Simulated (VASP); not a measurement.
Set up this calculation in VASP 6.6.1, as the native input.

| Property | Result |
| --- | --- |
| Task | single point |
| Functional | PBE |
| Potentials or basis | VASP PAW PBE potentials, release 64 (Al, H) |
| Cutoff | 520 eV |
| k mesh | 6 × 6 × 1 |
| Occupations | gaussian, width 0.1 eV |
| Spin | no spin polarisation |
| Dipole correction | yes |
| Further INCAR settings | ALGO = Normal; EDIFF = 1e-06; NBANDS = 32 |

The structure of Al6H lies in POSCAR:

```
Al6H
1.0
    5.7143028096      0.0000000000      0.0000000000
   -2.8571514048      4.9487313980      0.0000000000
    0.0000000000      0.0000000000     22.6016424636
Al H
12 2
Direct
    0.3333333333      0.1666666667      0.1769782885
    0.3333333333      0.6666666667      0.1769782885
    0.8333333333      0.1666666667      0.1769782885
    0.8333333333      0.6666666667      0.1769782885
    0.1666666667      0.3333333333      0.2787817904
    0.1666666667      0.8333333333      0.2787817904
    0.6666666667      0.3333333333      0.2787817904
    0.6666666667      0.8333333333      0.2787817904
    0.0000000000      0.0000000000      0.3805759903
    0.0000000000      0.5000000000      0.3805759903
    0.5000000000      0.0000000000      0.3805759903
    0.5000000000      0.5000000000      0.3805759903
    0.2171633017      0.4343266034      0.4146443109
    0.2828366983      0.5656733966      0.4146443109
```

These files were run (other wordings do the same):

INCAR

```
SYSTEM = Al6H
PREC = Accurate ; ENCUT = 520
EDIFF = 1E-6 ; ISMEAR = 0
SIGMA = 0.1 ; LREAL = .FALSE.
LASPH = .TRUE. ; NELM = 60
ALGO = Normal ; ISIF = 2
LWAVE = .FALSE. ; LCHARG = .TRUE.
LDIPOL = .TRUE. ; IDIPOL = 3
DIPOL = 0.5 0.5 0.298 ; GGA = PE
LELF = .TRUE. ; LVHAR = .TRUE.
LVACPOTAV = .TRUE. ; NBANDS = 32
```

KPOINTS

```
Automatic mesh
0
G
  6 6 1
  0 0 0
```

Potentials or basis: VASP PAW PBE potentials, release 64 (Al, H).

The run is started by

```console
$ cat potpaw_PBE.64/Al/POTCAR potpaw_PBE.64/H/POTCAR > POTCAR
$ mpirun -np 1 vasp_std > vasp.out
```

It gave:

```
Largest force          : 8.888 eV/Å
Band gap on the k mesh : zero (bands 19 and 20 overlap by 0.80 eV)
```

Run time: 5.2 min on 1 thread of AMD EPYC 9R45 96-Core Processor (Zen 5) (shared host), peak memory 0.69 GiB.
